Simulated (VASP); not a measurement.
Runs of VASP 6.6.1 on Bi. The structure is that of space group I4/mcm (No. 140), or close to it. The cells are those of the table. 

```tsv
cell	gap on the mesh (eV)	pressure (GPa)	largest force (eV/Å)
a = 6.488 Å, angles 95.6, 95.6, 143.7°, 4 atoms	none	(b)	0.06
a = 6.534 Å, angles 95.6, 95.6, 143.7°, 4 atoms	none	-1.3	0.02
a = 6.579 Å, angles 95.6, 95.6, 143.7°, 4 atoms	none	(a)	0.09
a = 6.753 Å, angles 95.6, 95.6, 143.7°, 4 atoms	none	-4.4	0.30
a = 6.667 Å, angles 95.6, 95.6, 143.7°, 4 atoms	none	-3.4	0.20
```

Alike in all rows: task single point; level LDA; potentials or basis VASP PAW LDA potentials, release 64 (Bi_d); no spin polarisation; k mesh 7 × 7 × 7; cutoff (eV) 520; smearing fermi-dirac 0.05 eV.

Estimate the missing entries.

(a) -2.1; (b) -0.4.

Caveats: spin-orbit coupling is left out, which moves the levels of the heavy elements; the cell stands under tension (at least some runs).

A k mesh can miss the band edges, and the runs leave out spin-orbit coupling on Bi.

A gap of «none» marks levels without a gap at the run's occupations.

Cost: 5 timed runs behind this (LDA single point; inputs of 4 atoms) needed 5 to 6.3 min of wall time each (median 6.1 min), on one MPI rank of AMD EPYC 9R14 (Zen 4). Launch command: `mpirun -np 1 vasp_std > vasp.out`. The hosts were shared with other jobs.
